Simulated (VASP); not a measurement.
A run of VASP 6.6.1:

INCAR

```
  PREC = Accurate
  ENCUT = 520
  EDIFF = 1E-6
  ISMEAR = -1
  SIGMA = 0.05
  LREAL = F
  LASPH = T
  NELM = 60
  ALGO = Normal
  ISIF = 2
  LWAVE = F
  LCHARG = F
  GGA = PS
  NBANDS = 14
```

The input KPOINTS:

```
regular mesh
0
Gamma
  16 16 16
```

The input POSCAR:

```
NbH2
1.0
    0.0000000000      2.2084677270      2.2084677270
    2.2084677270      0.0000000000      2.2084677270
    2.2084677270      2.2084677270      0.0000000000
Nb H
1 2
Direct
    0.0000000000      0.0000000000      0.0000000000
    0.2500000000      0.2500000000      0.2500000000
    0.7500000000      0.7500000000      0.7500000000
```

Potentials or basis: VASP PAW PBE potentials, release 64 (Nb_sv, H).

Run with:

```sh
$ cat potpaw_PBE.64/Nb_sv/POTCAR potpaw_PBE.64/H/POTCAR > POTCAR
$ mpirun -np 1 vasp_std > vasp.out
```

Hardware: 1 thread of Intel Xeon 8481C (shared host).

Task: How long does it take, and how much memory?

Result: Wall time 40 s on 1 thread of Intel Xeon 8481C (shared host), peak memory 0.17 GiB. Counts: scf iterations 12, k points 145.
